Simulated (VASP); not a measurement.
BN:

```
CELL_PARAMETERS angstrom
3.64443 0.01811 -0.01295
-0.01811 -3.58332 -0.04278
0.01295 -0.04278 -3.60113
ATOMIC_POSITIONS crystal
B 0.99745 0.00103 0.00324
B 0.50545 0.50265 0.00084
B 0.50328 0.99927 0.50222
B 0.00102 0.49806 0.49892
N 0.74820 0.74870 0.74768
N 0.24970 0.24796 0.74680
N 0.24651 0.75001 0.24833
N 0.74840 0.25232 0.25197
```

| Quantity | Value |
| --- | --- |
| Program | VASP 6.6.1 |
| Task | relaxation of cell and atoms |
| Functional | r2SCAN |
| Potentials or basis | VASP PAW PBE potentials, release 64 (B, N) |
| Cutoff | 600 eV |
| k mesh | 6 × 6 × 6 |
| Occupations | gaussian, width 0.05 eV |
| Spin | no spin polarisation |

At the start: pressure 1.9 GPa; volume 5.88 Å³/atom.

How do energy, volume and symmetry change on relaxing?

Over 9 steps the energy falls by 12.8 meV/atom and the volume is 5.90 Å³/atom (+0.3 %); space group Cm (No. 8, to 0.1 Å) before, F-43m (No. 216, to 0.1 Å).

Step by step:
```tsv
step	energy change (eV)	largest force (eV/Å)	pressure (GPa)	volume (Å³)
1	0.0000	1.0233	1.91	47.02
2	-0.0161	1.4287	-1.81	47.47
3	-0.0959	0.3051	-0.68	47.26
4	-0.0989	0.2569	0.41	47.13
5	-0.1017	0.0720	-0.05	47.18
6	-0.1021	0.0375	0.09	47.17
7	-0.1021	0.0233	0.06	47.17
8	-0.1021	0.0126	-0.03	47.18
9	-0.1021	0.0021	0.01	47.18
```

Final structure:
```xyz
8
Lattice="3.6133 0.0000 0.0000 -0.0001 -3.6133 -0.0001 0.0000 0.0000 -3.6134" Properties=species:S:1:pos:R:3 pbc="T T T"
B     3.6132    0.0000    0.0000
B     1.8066   -1.8067   -3.6133
B     1.8065   -3.6133   -1.8067
B     0.0000   -1.8066   -1.8067
N     2.7099   -2.7100   -2.7100
N     0.9034   -0.9033   -2.7100
N     0.9033   -2.7100   -0.9033
N     2.7100   -0.9034   -0.9033
```

Caveat: the PAW data sets were made with another functional, which shifts forces and pressure a little.

The r2SCAN cell relaxation behind this (8 atoms in its input) took 59 min (wall time) on one MPI rank of Intel Xeon Platinum 8375C (Ice Lake). Command: `mpirun -np 1 vasp_std > vasp.out`. The host was shared with other jobs.
